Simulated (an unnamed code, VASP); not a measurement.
One calculation of Al3Ir, two programs

```
Al Ir
1.0
     3.85040    0.00000    0.00000
     0.00000    3.85040    0.00000
     0.00000    0.00000    3.85040
Al Ir
3 1
Cartesian
  0.0000 1.9252 1.9252
  1.9252 0.0000 1.9252
  1.9252 1.9252 0.0000
  0.0000 0.0000 0.0000
```

Alike in both runs: task relaxation of cell and atoms; functional r2SCAN; k mesh 12 × 12 × 12; occupations gaussian, width 0.1 eV; no spin polarisation.

```csv
,VASP,unnamed code
version,VASP 6.6.1,unnamed code
potentials or method,"VASP PAW PBE potentials, release 64 (Al, Ir)","scalar-relativistic, plane waves, PAW"
plane-wave cutoff (eV),550,500
valence electrons in the cell,18,26
```

|  | VASP | unnamed code | unnamed code less VASP |
| --- | --- | --- | --- |
| gap on the k mesh at the Fermi level, each at its own relaxed structure (eV) | none | none | - |
| relaxed volume (Å³/atom) | 14.20 | 14.22 | +0.021 |
| relaxed length of the cell vector where the two differ most in proportion (Å) | 3.844 | 3.846 | +0.0019 |

VASP's potentials were made for PBE, not for r2SCAN. A gap of «none» marks a metal or a gap that the smearing closes. VASP's potentials hold 18 valence electrons a cell and the unnamed code's 26, so a difference there can come from the potentials and not from the codes.

Neither program's run includes spin-orbit coupling.

Time and hardware:

|  | VASP | unnamed code |
| --- | --- | --- |
| wall time | not given | 23 s |
| run on | 1 core | 1 thread |
| processor | virtual AMD Turin | virtual AMD Turin (Zen 5) |
| launch command | `mpirun -np 1 vasp_std > vasp.out` | `dft run input.yaml --threads 1 --pin off --max-ram 3072MiB --backend cpu --events-out ev --progress --plain --runs-dir out` |

Each time is that of a single run on a shared host, so it is rough. The unnamed code's time covers its whole relaxation, of 4 steps. The unnamed code was a development build.
